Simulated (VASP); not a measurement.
# GaN (F-43m) in VASP: settings compared

Aim: see how the results for GaN move with the level of theory and the settings. Levels: PBE-based screened hybrid with 15 % exact exchange, PBE-based screened hybrid with 30 % exact exchange. Tasks: single point.

Everything below comes from runs of VASP 6.6.1. Logs are shortened: lines on timing, memory, paths and dates and some standing lists are left out, and cuts for length are marked.

## Step 1: The cell of the first run

Symmetry: F-43m, No. 216, cubic system. The conventional cell has a = 4.507 Å, b = 4.507 Å, c = 4.507 Å, α = 90.00°, β = 90.00°, γ = 90.00°. Within 2.6 Å of Ga (site symmetry -43m) lie 4 N at 1.95 Å. N (site symmetry -43m) has 4 Ga at 1.95 Å within 2.6 Å.

## Step 2: Single point, PBE-based screened hybrid with 15 % exact exchange

File POSCAR:

```
GaN
1.0
    0.0000000000      2.2535006100      2.2535006100
    2.2535006100      0.0000000000      2.2535006100
    2.2535006100      2.2535006100      0.0000000000
Ga N
1 1
Direct
    0.0000000000      0.0000000000      0.0000000000
    0.7500000000      0.7500000000      0.7500000000
```

File INCAR.step1:

```
  ALGO = Normal
  EDIFF = 1E-5
  ENCUT = 520
  GGA = PE
  GGA_COMPAT = False
  ISIF = 2
  ISMEAR = 0
  LASPH = True
  LCHARG = False
  LREAL = False
  LWAVE = True
  NBANDS = 16
  NELM = 120
  PREC = Accurate
  SIGMA = 0.01
```

File INCAR.step2:

```
  AEXX = 0.15
  ALGO = Normal
  EDIFF = 1E-6
  ENCUT = 520
  GGA = PE
  GGA_COMPAT = False
  HFSCREEN = 0.20786987370883472
  ISIF = 2
  ISMEAR = 0
  ISTART = 1
  LASPH = True
  LCHARG = False
  LHFCALC = True
  LREAL = False
  LWAVE = False
  NBANDS = 16
  NELM = 120
  PREC = Accurate
  PRECFOCK = Normal
  SIGMA = 0.01
```

File KPOINTS:

```
k-points
0
Gamma
  4 4 4
```

Potentials or basis: VASP PAW PBE potentials, release 64 (Ga_d, N).

Command:

```sh
cat potpaw_PBE.64/Ga_d/POTCAR potpaw_PBE.64/N/POTCAR > POTCAR
cp INCAR.step1 INCAR
mpirun -np 1 vasp_std > vasp.out
cp INCAR.step2 INCAR
mpirun -np 1 vasp_std > vasp.out
```

OUTCAR:

```text
AEXX = 0.15
   EDIFF = 1E-6
   ENCUT = 520
   GGA = PE
   HFSCREEN = 0.20786987370883472
   ISIF = 2
   ISMEAR = 0
   ISTART = 1
   LASPH = True
   LHFCALC = True
   LREAL = False
   NELM = 120
   PREC = Accurate
   PRECFOCK = Normal

 ion  position               nearest neighbor table
   1  0.000  0.000  0.000-   2 1.95   2 1.95   2 1.95   2 1.95
   2  0.750  0.750  0.750-   1 1.95   1 1.95   1 1.95   1 1.95

  LATTYP: Found a face centered cubic cell.
 ALAT       =     4.5070012200

  Lattice vectors:

 A1 = (   0.0000000000,   2.2535006100,   2.2535006100)
 A2 = (   2.2535006100,   0.0000000000,   2.2535006100)
 A3 = (   2.2535006100,   2.2535006100,   0.0000000000)

Analysis of symmetry for initial positions (statically):
=====================================================================
 Subroutine PRICEL returns:
 Original cell was already a primitive cell.

 Routine SETGRP: Setting up the symmetry group for a
 face centered cubic supercell.

 Subroutine GETGRP returns: Found 24 space group operations
 (whereof 24 operations were pure point group operations)
 out of a pool of 48 trial point group operations.

The static configuration has the point symmetry T_d .

Analysis of symmetry for dynamics (positions and initial velocities):
=====================================================================
 Subroutine PRICEL returns:
 Original cell was already a primitive cell.

 Routine SETGRP: Setting up the symmetry group for a
 face centered cubic supercell.

 Subroutine GETGRP returns: Found 24 space group operations
 (whereof 24 operations were pure point group operations)
 out of a pool of 48 trial point group operations.

The dynamic configuration has the point symmetry T_d .

 Subroutine INISYM returns: Found 24 space group operations
 (whereof 24 operations are pure point group operations),
 and found     1 'primitive' translations

----------------------------------------------------------------------------------------

                                     Primitive cell

  volume of cell :      22.8877

  direct lattice vectors                    reciprocal lattice vectors
     0.000000000  2.253500610  2.253500610    -0.221877020  0.221877020  0.221877020
     2.253500610  0.000000000  2.253500610     0.221877020 -0.221877020  0.221877020
     2.253500610  2.253500610  0.000000000     0.221877020  0.221877020 -0.221877020

  length of vectors
     3.186931125  3.186931125  3.186931125     0.384302272  0.384302272  0.384302272

  position of ions in fractional coordinates (direct lattice)
     0.000000000  0.000000000  0.000000000
     0.750000000  0.750000000  0.750000000

  ion indices of the primitive-cell ions
   primitive index   ion index
                 1           1
                 2           2

----------------------------------------------------------------------------------------

 KPOINTS: k-points

Automatic generation of k-mesh.
 Grid dimensions read from file:
 generate k-points for:    4    4    4

 Generating k-lattice:

  Cartesian coordinates                     Fractional coordinates (reciprocal lattice)
    -0.055469255  0.055469255  0.055469255     0.250000000  0.000000000  0.000000000
     0.055469255 -0.055469255  0.055469255     0.000000000  0.250000000  0.000000000
     0.055469255  0.055469255 -0.055469255     0.000000000  0.000000000  0.250000000

  Length of vectors
     0.096075568  0.096075568  0.096075568

  Shift w.r.t. Gamma in fractional coordinates (k-lattice)
     0.000000000  0.000000000  0.000000000

 Subroutine IBZKPT returns following result:
 ===========================================

 Found      8 irreducible k-points:

 Following reciprocal coordinates:
            Coordinates               Weight
  0.000000  0.000000  0.000000      1.000000
  0.250000  0.000000  0.000000      8.000000
  0.500000  0.000000  0.000000      4.000000
  0.250000  0.250000  0.000000      6.000000
  0.500000  0.250000  0.000000     24.000000
 -0.250000  0.250000  0.000000     12.000000
  0.500000  0.500000  0.000000      3.000000
 -0.250000  0.500000  0.250000      6.000000
   k-points           NKPTS =      8   k-points in BZ     NKDIM =     64   number of bands    NBANDS=     16
   number of dos      NEDOS =    301   number of ions     NIONS =      2
   total plane-waves  NPLWV =  13824
   dimension x,y,z NGX =    24 NGY =   24 NGZ =   24
   dimension x,y,z NGXF=    48 NGYF=   48 NGZF=   48
   ions per type =               1   1
   NGX,Y,Z   is equivalent  to a cutoff of  12.52, 12.52, 12.52 a.u.
   NGXF,Y,Z  is equivalent  to a cutoff of  25.04, 25.04, 25.04 a.u.
 SYSTEM =  unknown system
   PREC   = accura    normal or accurate (medium, high low for compatibility)
   ISTART =      1    job   : 0-new  1-cont  2-samecut
   ICHARG =      0    charge: 1-file 2-atom 10-const
   ISPIN  =      1    spin polarized calculation?
   LNONCOLLINEAR =      F non collinear calculations
   LSORBIT =      F    spin-orbit coupling
   LASPH  =      T    aspherical Exc in radial PAW
   ENCUT  =  520.0 eV  38.22 Ry    6.18 a.u.   5.93  5.93  5.93*2*pi/ulx,y,z
   NELM   =    120;   NELMIN=  2; NELMDL=  0     # of ELM steps
   EDIFF  = 0.1E-05   stopping-criterion for ELM
   LREAL  =      F    real-space projection
   EDIFFG = 0.1E-04   stopping-criterion for IOM
   NSW    =      0    number of steps for IOM
   IBRION =     -1    ionic relax: 0-MD 1-quasi-New 2-CG
   NFREE  =      0    steps in history (QN), initial steepest desc. (CG)
   ISIF   =      2    stress and relaxation
   ISYM   =      3    0-nonsym 1-usesym 2-fastsym
   POTIM  = 0.5000    time-step for ionic-motion
   TEBEG  =    0.0;   TEEND  =   0.0 temperature during run
   PSTRESS=    0.0 pullay stress
   NELECT =      18.0000    total number of electrons
   NUPDOWN=      -1.0000    fix difference up-down
   EMIN   =  10.00;   EMAX   =-10.00  energy-range for DOS
   EFERMI =   0.00;   METHOD = LEGACY
   ISMEAR =     0;   SIGMA  =   0.01  broadening in eV -4-tet -1-fermi 0-gaus
   EFERMI_NEDOS =   21; number of points for ismear=-14 and -15
   IALGO  =     38    algorithm
   IMIX   =      1    mixing-type and parameters
     AMIX     =   0.40;   BMIX     =  1.00
     AMIX_MAG =   1.60;   BMIX_MAG =  1.00
  volume/ion in A,a.u.               =      11.44        77.23
  Fermi-wavevector in a.u.,A,eV,Ry     =   1.511117  2.855596 31.068543  2.283473
  Thomas-Fermi vector in A             =   2.621216
   LORBIT       =      0    0 simple, 1 ext, 2 COOP (PROOUT), +10 PAW based schemes
   GGA     = PE    functional components
   LHFCALC =     T    Hartree Fock is set to
   PRECFOCK=normal    Normal, Fast or Accurate (Low or Medium for compatibility)
   ENCUT4O =  -1.0   cutoff for four orbital integrals eV
   NKREDX  =     1    reduce k-point grid by
   NKREDY  =     1    reduce k-point grid by
   NKREDZ  =     1    reduce k-point grid by
   AEXX    =    0.1500 exact exchange contribution
   HFSCREEN=    0.2079 screening length (either q_TF or 0.3 A-1)
   HFSCREENC=   0.2079 screening length for correlation (either q_TF or 0.3 A-1)
   ENCUTFOCK=  -1.0 apply spherical cutoff to Coloumb kernel
   IVDW    =     0    specifies the selected vdW correction
   LEPSILON=     F    determine dielectric tensor
   LRPA    =     F    only Hartree local field effects (RPA)
 non-spin polarized calculation
 Gauss-broadening in eV      SIGMA  =   0.01
  energy-cutoff  :      520.00
  volume of cell :       22.89
 maximum number of plane-waves:       636
  NGX = 18; NGY = 18; NGZ = 18

 number of electron      18.0000004 magnetization

 Free energy of the ion-electron system (eV)
  ---------------------------------------------------
  ext. energy  EPLUGINS =         0.00000000
  ---------------------------------------------------
  free energy    TOTEN  =       -13.62525015 eV

  energy without entropy =      -13.62525015  energy(sigma->0) =      -13.62525015

 E-fermi :   4.9239     XC(G=0): -10.3947

 val. band max:        4.8260969895   @ k =   0.0000   0.0000   0.0000
 cond. band min:       7.3003733314   @ k =   0.0000   0.0000   0.0000
 fundamental gap:      2.4742763419
 Fermi energy:         4.9239193995

 k-point     1 :       0.0000    0.0000    0.0000
  band No.  band energies     occupation
      1     -12.0154      2.00000
      2      -9.9239      2.00000
      3      -9.9239      2.00000
      4      -9.9239      2.00000
      5      -9.6079      2.00000
      6      -9.6079      2.00000
      7       4.8261      2.00000
      8       4.8261      2.00000
      9       4.8261      2.00000
     10       7.3004      0.00000
     11      16.0637      0.00000
     12      16.0637      0.00000
     13      16.0637      0.00000
     14      23.4750      0.00000
     15      24.6295      0.00000
     16      24.6295      0.00000

 k-point     2 :       0.2500    0.0000    0.0000
  band No.  band energies     occupation
      1     -11.5313      2.00000
      2      -9.8647      2.00000
      3      -9.8647      2.00000
      4      -9.6039      2.00000
      5      -9.6039      2.00000
      6      -9.4590      2.00000
      7       0.8035      2.00000
      8       4.2823      2.00000
      9       4.2823      2.00000
     10       9.7158      0.00000
     11      14.5636      0.00000
     12      16.5404      0.00000
     13      16.5404      0.00000
     14      21.7584      0.00000
     15      22.6147      0.00000
     16      22.6147      0.00000

 k-point     3 :       0.5000    0.0000    0.0000
  band No.  band energies     occupation
      1     -11.2832      2.00000
      2      -9.8373      2.00000
      3      -9.8373      2.00000
      4      -9.5654      2.00000
      5      -9.5654      2.00000
      6      -8.1141      2.00000
      7      -2.5299      2.00000
      8       3.8127      2.00000
      9       3.8127      2.00000
     10      10.3128      0.00000
     11      14.5651      0.00000
     12      16.0856      0.00000
     13      16.0856      0.00000
     14      21.4542      0.00000
     15      25.6417      0.00000
     16      25.6417      0.00000

 k-point     4 :       0.2500    0.2500    0.0000
  band No.  band energies     occupation
      1     -11.4046      2.00000
      2      -9.7871      2.00000
      3      -9.7871      2.00000
      4      -9.7381      2.00000
      5      -9.5714      2.00000
      6      -9.2971      2.00000
      7       1.2607      2.00000
      8       3.2673      2.00000
      9       3.2673      2.00000
     10      10.1849      0.00000
     11      13.1470      0.00000
     12      17.2702      0.00000
     13      17.8810      0.00000
     14      17.8810      0.00000
     15      27.2257      0.00000
     16      28.2548      0.00000

 k-point     5 :       0.5000    0.2500    0.0000
  band No.  band energies     occupation
      1     -11.2027      2.00000
      2      -9.8048      2.00000
      3      -9.7305      2.00000
      4      -9.6751      2.00000
      5      -9.5583      2.00000
      6      -7.9145      2.00000
      7      -1.3852      2.00000
      8       1.5847      2.00000
      9       2.8280      2.00000
     10      10.9699      0.00000
     11      13.4967      0.00000
     12      16.1493      0.00000
     13      18.0656      0.00000
     14      20.2337      0.00000
     15      27.1473      0.00000
     16      27.5535      0.00000

 k-point     6 :      -0.2500    0.2500    0.0000
  band No.  band energies     occupation
      1     -11.2535      2.00000
      2      -9.8264      2.00000
      3      -9.7805      2.00000
      4      -9.6226      2.00000
      5      -9.6157      2.00000
      6      -8.3701      2.00000
      7      -0.7350      2.00000
      8       1.4183      2.00000
      9       3.7524      2.00000
     10      12.2600      0.00000
     11      13.1699      0.00000
     12      15.3035      0.00000
     13      17.2841      0.00000
     14      22.0843      0.00000
     15      23.3062      0.00000
     16      27.4808      0.00000

 k-point     7 :       0.5000    0.5000    0.0000
  band No.  band energies     occupation
      1     -11.1666      2.00000
      2      -9.8247      2.00000
      3      -9.6331      2.00000
      4      -9.6331      2.00000
      5      -9.5348      2.00000
      6      -7.6052      2.00000
      7      -1.5783      2.00000
      8       1.9949      2.00000
      9       1.9949      2.00000
     10       8.8104      0.00000
     11      12.3609      0.00000
     12      17.6474      0.00000
     13      20.0143      0.00000
     14      20.0143      0.00000
     15      27.7745      0.00000
     16      30.5190      0.00000

 k-point     8 :      -0.2500    0.5000    0.2500
  band No.  band energies     occupation
      1     -11.1580      2.00000
      2      -9.7684      2.00000
      3      -9.7589      2.00000
      4      -9.6087      2.00000
      5      -9.5967      2.00000
      6      -7.3338      2.00000
      7      -1.0912      2.00000
      8       0.9345      2.00000
      9       1.0491      2.00000
     10      11.8088      0.00000
     11      14.3427      0.00000
     12      16.0631      0.00000
     13      16.8557      0.00000
     14      21.2885      0.00000
     15      25.1956      0.00000
     16      29.7850      0.00000

------------------------ aborting loop because EDIFF is reached ----------------------------------------

  FORCE on cell =-STRESS in cart. coord.  units (eV):
  Direction    XX          YY          ZZ          XY          YZ          ZX
  --------------------------------------------------------------------------------------
  -------------------------------------------------------------------------------------
  Total        0.1669427      0.1669427      0.1669427     -0.0000000     -0.0000000     -0.0000000
  in kB       11.6862437     11.6862437     11.6862437     -0.0000000     -0.0000000     -0.0000000
  external PRESSURE =      11.6862437 kB  Pullay stress =       0.0000000 kB

 VOLUME and BASIS-vectors are now :
 -----------------------------------------------------------------------------
  energy-cutoff  :      520.00
  volume of cell :       22.89
      direct lattice vectors                 reciprocal lattice vectors
     0.000000000  2.253500610  2.253500610    -0.221877020  0.221877020  0.221877020
     2.253500610  0.000000000  2.253500610     0.221877020 -0.221877020  0.221877020
     2.253500610  2.253500610  0.000000000     0.221877020  0.221877020 -0.221877020

 POSITION                                       TOTAL-FORCE (eV/Angst)
 -----------------------------------------------------------------------------------
      0.00000      0.00000      0.00000         0.000000      0.000000     -0.000000
      3.38025      3.38025      3.38025        -0.000000     -0.000000      0.000000
 -----------------------------------------------------------------------------------
    total drift:                               -0.000038     -0.000037     -0.000030

  FREE ENERGIE OF THE ION-ELECTRON SYSTEM (eV)
  ---------------------------------------------------
  free  energy   TOTEN  =       -13.6252501517 eV

  energy  without entropy=      -13.6252501517  energy(sigma->0) =      -13.62525015
```

Wall time 4.1 min (1 thread of Intel Xeon (Emerald Rapids), shared host); peak memory 0.25 GiB.

Results:

```
Free energy            : -13.6253 eV
Pressure               : 1.2 GPa
Band gap on the k mesh : 2.47 eV
```

Levels at points of the mesh, in eV from the valence-band top:
| k point | band 6 | band 7 | band 8 | band 9 | band 10 | band 11 | band 12 | band 13 |
| --- | --- | --- | --- | --- | --- | --- | --- | --- |
| (0.00, 0.00, 0.00) | -14.43 | 0.00 | 0.00 | 0.00 | 2.47 | 11.24 | 11.24 | 11.24 |
| (0.50, 0.00, 0.00) | -12.94 | -7.36 | -1.01 | -1.01 | 5.49 | 9.74 | 11.26 | 11.26 |
| (0.50, 0.50, 0.00) | -12.43 | -6.40 | -2.83 | -2.83 | 3.98 | 7.53 | 12.82 | 15.19 |

Caveat: the k points lie up to 0.60 Å⁻¹ apart; the PAW data sets were made with another functional, which shifts forces and pressure a little.

## Step 3: Single point, PBE-based screened hybrid with 30 % exact exchange

POSCAR is that of step 2.

File INCAR.step1:

```
SYSTEM = GaN
PREC = Accurate
ENCUT = 520
EDIFF = 1E-5
ISMEAR = 0
SIGMA = 0.01
LREAL = .FALSE.
LASPH = .TRUE.
NELM = 120
ALGO = Normal
ISIF = 2
LWAVE = .TRUE.
GGA = PE
NBANDS = 16
GGA_COMPAT = .FALSE.
```

File INCAR.step2:

```
SYSTEM = GaN
PREC = Accurate
ENCUT = 520
EDIFF = 1E-6
ISMEAR = 0
SIGMA = 0.01
LREAL = .FALSE.
LASPH = .TRUE.
NELM = 120
ALGO = Normal
ISIF = 2
LWAVE = .FALSE.
LCHARG = .TRUE.
GGA = PE
LHFCALC = .TRUE.
AEXX = 0.3
HFSCREEN = 0.20786987370883472
PRECFOCK = Normal
LELF = .TRUE.
LVHAR = .TRUE.
ISTART = 1
NBANDS = 16
GGA_COMPAT = .FALSE.
```

File KPOINTS:

```
regular mesh
0
G
  4 4 4
  0 0 0
```

Potentials or basis: VASP PAW PBE potentials, release 64 (Ga_d, N).

Command:

```sh
cat potpaw_PBE.64/Ga_d/POTCAR potpaw_PBE.64/N/POTCAR > POTCAR
cp INCAR.step1 INCAR
mpirun -np 1 vasp_std > vasp.out
cp INCAR.step2 INCAR
mpirun -np 1 vasp_std > vasp.out
```

It took 4.2 min on 1 thread of Intel Xeon (Emerald Rapids), shared host; peak memory 0.25 GiB.

Results (log left out):

```
Free energy            : -15.2301 eV
Pressure               : -2.5 GPa
Band gap on the k mesh : 3.28 eV
```

Levels at points of the mesh, in eV from the valence-band top:
| k point | band 6 | band 7 | band 8 | band 9 | band 10 | band 11 | band 12 | band 13 |
| --- | --- | --- | --- | --- | --- | --- | --- | --- |
| (0.00, 0.00, 0.00) | -15.70 | 0.00 | 0.00 | 0.00 | 3.28 | 12.24 | 12.24 | 12.24 |
| (0.50, 0.00, 0.00) | -13.94 | -7.63 | -1.05 | -1.05 | 6.39 | 10.77 | 12.21 | 12.21 |
| (0.50, 0.50, 0.00) | -13.35 | -6.64 | -2.94 | -2.94 | 4.68 | 8.45 | 13.97 | 16.45 |

Caveat: the k points lie up to 0.60 Å⁻¹ apart; the PAW data sets were made with another functional, which shifts forces and pressure a little.
